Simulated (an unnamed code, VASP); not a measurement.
## CaSe: VASP beside the unnamed code

```
Ca Se
1.0
     3.63478    0.00000    0.00000
     0.00000    3.63478    0.00000
     0.00000    0.00000    3.63478
Ca Se
1 1
Direct
  0.00000 0.00000 0.00000
  0.50000 0.50000 0.50000
```

Alike in both runs: task single point; functional PBE-based global hybrid with a share of 0.5 of exact exchange; k mesh 4 × 4 × 4; no spin polarisation.

|  | VASP | unnamed code |
| --- | --- | --- |
| version | VASP 6.6.1 | unnamed code |
| potentials or method | VASP PAW PBE potentials, release 64 (Ca_sv, Se) | plane waves |
| plane-wave cutoff (eV) | 520 | 420 |
| occupations | gaussian, width 0.01 eV | fixed |
| valence electrons in the cell | 16 | 26 |

```csv
,VASP,unnamed code,unnamed code less VASP
gap on the k mesh at the Fermi level (eV),3.87,3.77,-0.106
pressure (GPa),-0.4,-0.1,+0.27
```

VASP's potentials were made for PBE, not for PBE-based global hybrid. VASP's potentials hold 16 valence electrons a cell and the unnamed code's 26, so a difference there can come from the potentials and not from the codes. The unnamed code's warnings: stress exchange threshold loose, stress scf threshold loose.

The k mesh is coarse, so the values compare programs but aren't converged.

How long it took:

- unnamed code: 18 s of wall time on 4 threads (processor not recorded), started by `dft run input.yaml --threads 4 --pin off --max-ram 3686MiB --backend cpu --events-out ev --progress --plain --runs-dir out`.

Each time is that of a single run on a shared host, so it is rough. A run may also have computed things that aren't shown. The unnamed code was a development build. These times show the scale of the cost.
